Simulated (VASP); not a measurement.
Wanted: the native input for a VASP 6.6.1 run.

- Task: single point
- Functional: PBE
- Dispersion: D3(BJ)
- Potentials or basis: VASP PAW PBE potentials, release 64 (As)
- Cutoff: 400 eV
- k mesh: 12 × 12 × 1
- Occupations: gaussian, width 0.03 eV
- Spin: no spin polarisation
- Dipole correction: yes
- Further INCAR settings: ALGO = Normal; EDIFF = 1e-06; NBANDS = 12; NELMDL = -8

The structure of As lies in POSCAR:

```
As
1.0
    3.6000000000      0.0000000000      0.0000000000
   -1.8000000000      3.1176914536      0.0000000000
    0.0000000000      0.0000000000     15.4000000000
As
2
Direct
    0.3333330000      0.6666670000      0.4545454545
    0.6666670000      0.3333330000      0.5454545455
```

One way to write it, as run:

INCAR

```
SYSTEM = As
  ALGO = Normal
  DIPOL = 0.5 0.5 0.500
  EDIFF = 1E-6
  ENCUT = 400
  GGA = PE
  GGA_COMPAT = .FALSE.
  IDIPOL = 3
  ISIF = 2
  ISMEAR = 0
  IVDW = 12
  LASPH = .TRUE.
  LCHARG = .FALSE.
  LDIPOL = .TRUE.
  LREAL = .FALSE.
  LWAVE = .FALSE.
  NBANDS = 12
  NELM = 120
  NELMDL = -8
  PREC = Accurate
  SIGMA = 0.03
```

KPOINTS

```
k-points
0
G
  12 12 1
  0 0 0
```

Potentials or basis: VASP PAW PBE potentials, release 64 (As).

Command:

```sh
$ cat potpaw_PBE.64/As/POTCAR > POTCAR
$ mpirun -np 1 vasp_std > vasp.out
```

It gave:

```json
{
  "Largest force": "0.038 eV/Å",
  "Band gap on the k mesh": "1.59 eV (least direct gap 1.95 eV)",
  "Dispersion energy per atom": "-0.209 eV"
}
```

It took 49 s on 1 thread of Intel(R) Xeon(R) Processor (Emerald Rapids) (shared host), peak memory 0.22 GiB.
